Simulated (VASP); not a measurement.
The system is SiRu.

```
Si Ru
1.0
     2.93652    0.00000    0.00000
     0.00000    2.93652    0.00000
     0.00000    0.00000    2.93652
Si Ru
1 1
Cartesian
  1.4683 1.4683 1.4683
  0.0000 0.0000 0.0000
```

Base run:

- Program: VASP 6.6.1
- Functional: r2SCAN
- Dispersion: D4
- Potentials or basis: VASP PAW PBE potentials, release 64 (Si, Ru_pv)
- Cutoff: 550 eV
- k mesh: 18 × 18 × 18
- Occupations: gaussian, width 0.1 eV
- Spin: no spin polarisation

Its results: band gap on the k mesh zero (bands 9 and 10 overlap by 1.18 eV); pressure -7.4 GPa.

Question: The run is repeated on the same cell with these changes: dispersion from D4 to none. What comes out?

Answer: Band gap on the k mesh zero (bands 9 and 10 overlap by 1.18 eV); pressure -5.4 GPa.

Dispersion adds attraction, which lowers the pressure at fixed volume and, as a term added to the energy, leaves the levels alone.

Caveats: the cell stands under tension; the PAW data sets were made with another functional, which shifts forces and pressure a little.

Wall times with 2 atoms in the input: r2SCAN+D4 single point, 4.4 min; r2SCAN single point, 4.6 min. They ran on one MPI rank of Intel Xeon 8259CL. Launch command: `mpirun -np 1 vasp_std > vasp.out`. The times give a sense of scale, and aren't a controlled comparison. The hosts were shared with other jobs.
